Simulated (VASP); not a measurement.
**Cs: single point with BLYP**

Crystal: Cs.

```
Cs
1.0
     8.98190    0.00000    0.00000
    -4.49095    7.77856    0.00000
     0.00000    0.00000    5.41372
Cs
3
Direct
  0.00000 0.00000 0.00000
  0.33333 0.66667 0.50000
  0.66667 0.33333 0.50000
```

This isn't the form of Cs at room conditions, which is bcc.

```yaml
Program: VASP 6.6.1
Task: single point
Functional: BLYP
Potentials_or_basis: VASP PAW PBE potentials, release 64 (Cs_sv)
Cutoff: 520 eV
k_mesh: 6 × 6 × 8
Occupations: fermi-dirac, width 0.1 eV
Spin: no spin polarisation
Dipole_correction: no
Further_INCAR_settings: ALGO = Normal; EDIFF = 1e-06; NBANDS = 20
```

| Quantity | Value |
| --- | --- |
| Pressure | 0.0 GPa |
| Band gap on the k mesh | zero (an odd number of electrons rules out a gap without spin polarisation) |

Levels at points of the mesh, in eV from the Fermi level:
| k point | band 11 | band 12 | band 13 | band 14 | band 15 | band 16 |
| --- | --- | --- | --- | --- | --- | --- |
| (0.00, 0.00, 0.00) | -10.80 | -10.78 | -1.57 | 0.64 | 0.82 | 0.91 |
| (0.50, 0.00, 0.00) | -10.81 | -10.78 | -0.79 | -0.79 | 0.01 | 0.91 |
| (0.00, 0.00, 0.50) | -10.81 | -10.81 | -0.25 | 0.10 | 0.82 | 0.82 |
| (0.50, 0.00, 0.50) | -10.82 | -10.81 | 0.12 | 0.22 | 0.75 | 0.78 |

Run time: 2.3 min on 1 thread of Intel(R) Xeon(R) 6975P-C (Granite Rapids), on a shared host, peak memory 0.55 GiB.

Caveat: the PAW data sets were made with another functional, which shifts forces and pressure a little; spin-orbit coupling is left out, which moves the levels of the heavy elements.
